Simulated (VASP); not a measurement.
Input of a VASP 6.6.1 run:

The input INCAR:

```
ALGO = Normal
EDIFF = 1E-7
ENCUT = 520
GGA = PS
ISIF = 2
ISMEAR = -1
LASPH = True
LCHARG = True
LELF = True
LREAL = False
LVHAR = True
LWAVE = False
NBANDS = 18
NELM = 80
PREC = Accurate
SIGMA = 0.08
```

File KPOINTS:

```
k-points
0
Gamma
  16 16 16
```

POSCAR

```
Si2Mo
1.0
   -1.6313805159      1.6313805159      4.0075881985
    1.6313805159     -1.6313805159      4.0075881985
    1.6313805159      1.6313805159     -4.0075881985
Si Mo
2 1
Direct
    0.3330000000      0.3330000000      0.0000000000
    0.6670000000      0.6670000000      0.0000000000
    0.0000000000      0.0000000000      0.0000000000
```

Potentials or basis: VASP PAW PBE potentials, release 64 (Si, Mo_sv).

Command:

```bash
$ cat potpaw_PBE.64/Si/POTCAR potpaw_PBE.64/Mo_sv/POTCAR > POTCAR
$ mpirun -np 1 vasp_std > vasp.out
```

Q: Predict the largest force.

A: 0.403 eV/Å.

Q: What does it give for the pressure?

A: -13.2 GPa.

Q: Estimate the band gap on the k mesh.

A: Zero (bands 11 and 12 overlap by 0.99 eV).

Forces on the atoms (eV/Å):
```
Si   0.000  0.000  0.403
Si   0.000  0.000 -0.403
Mo   0.000  0.000  0.000
```

Caveat: the cell stands under tension; the PAW data sets were made with another functional, which shifts forces and pressure a little.

Run time: the PBEsol single point behind this (3 atoms in its input) took 3.3 min on one MPI rank of AMD EPYC 9R45 (Zen 5). The host was shared with other jobs.
